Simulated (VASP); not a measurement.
Here is a VASP 6.6.1 calculation.

Contents of INCAR:

```
SYSTEM = SiO2
ALGO = Normal
EDIFF = 1E-6
ENCUT = 520
GGA = PE
ISIF = 2
ISMEAR = -1
LASPH = .TRUE.
LCHARG = .FALSE.
LREAL = Auto
LWAVE = .FALSE.
NBANDS = 63
NELM = 100
PREC = Accurate
SIGMA = 0.1034
```

KPOINTS

```
Automatic mesh
0
Gamma
  2 2 2
  0.5 0.5 0.5
```

The input POSCAR:

```
SiO2
1.0
    0.0000000000      3.6068474776     -3.6068474776
    7.2136949552      0.0000000000      0.0000000000
   -3.6068474776     -7.2136949552     -3.6068474776
Si O
6 12
Direct
    0.0256422450      0.5099044742      0.0167313239
    0.2922296197      0.8520789098      0.6795101120
    0.6509962919      0.1775217381      0.3394736468
    0.7869422492      0.5978752027      0.6847872966
    0.1482620682      0.9468213413      0.3488371330
    0.5439263361      0.2784537854      0.0319394339
    0.9138959587      0.6080335659      0.8842743383
    0.2373699855      0.9897830046      0.5578504994
    0.4930967216      0.2339500553      0.1804529682
    0.0323914445      0.7191824761      0.1954085956
    0.3869296781      0.0335048360      0.8764470043
    0.6877134900      0.3690961913      0.5313885173
    0.8841783173      0.3351923919      0.0626066580
    0.0176787810      0.6896389942      0.6338275593
    0.4675889431      0.0110955621      0.3620086538
    0.3224830938      0.4327737291     -0.0249088252
    0.4998790988      0.7066815779      0.6820267141
    0.9329877927      0.0890101865      0.3012141046
```

Potentials or basis: VASP PAW PBE potentials, release 64 (Si, O).

Command:

```sh
$ cat potpaw_PBE.64/Si/POTCAR potpaw_PBE.64/O/POTCAR > POTCAR
$ mpirun -np 1 vasp_std > vasp.out
```

Problem. Predict the pressure.

Solution. -0.4 GPa.

Problem. Estimate the band gap on the k mesh.

Solution. 5.38 eV, direct.

Problem. What does it give for the largest force?

Solution. 7.298 eV/Å.

Forces on the atoms (eV/Å):
```
Si  -0.468 -0.821 -2.792
Si   4.560 -3.334  2.885
Si  -0.689 -1.540 -0.622
Si  -0.039 -0.550  0.348
Si  -1.038  0.864 -2.334
Si  -0.429  2.568  3.318
O    0.727  1.381  2.682
O   -2.434 -0.651  0.827
O   -0.232 -2.467 -1.663
O   -1.113  0.253 -0.629
O    1.884 -0.070 -1.188
O   -0.281  0.751 -0.009
O    0.920  0.019  2.422
O    1.629 -0.388 -0.015
O    0.327  1.358  1.063
O   -0.804 -1.025 -1.008
O   -3.850  4.835 -3.881
O    1.331 -1.182  0.596
```

Caveat: the k points lie up to 0.65 Å⁻¹ apart; forces of over 1 eV/Å act on the atoms, so gaps and moduli don't describe the material at rest. A k mesh can miss the band edges.

Cost: the PBE single point behind this (18 atoms in its input) took 3.6 min of wall time on one MPI rank of Intel Xeon 6975P-C (Granite Rapids). The host was shared with other jobs.
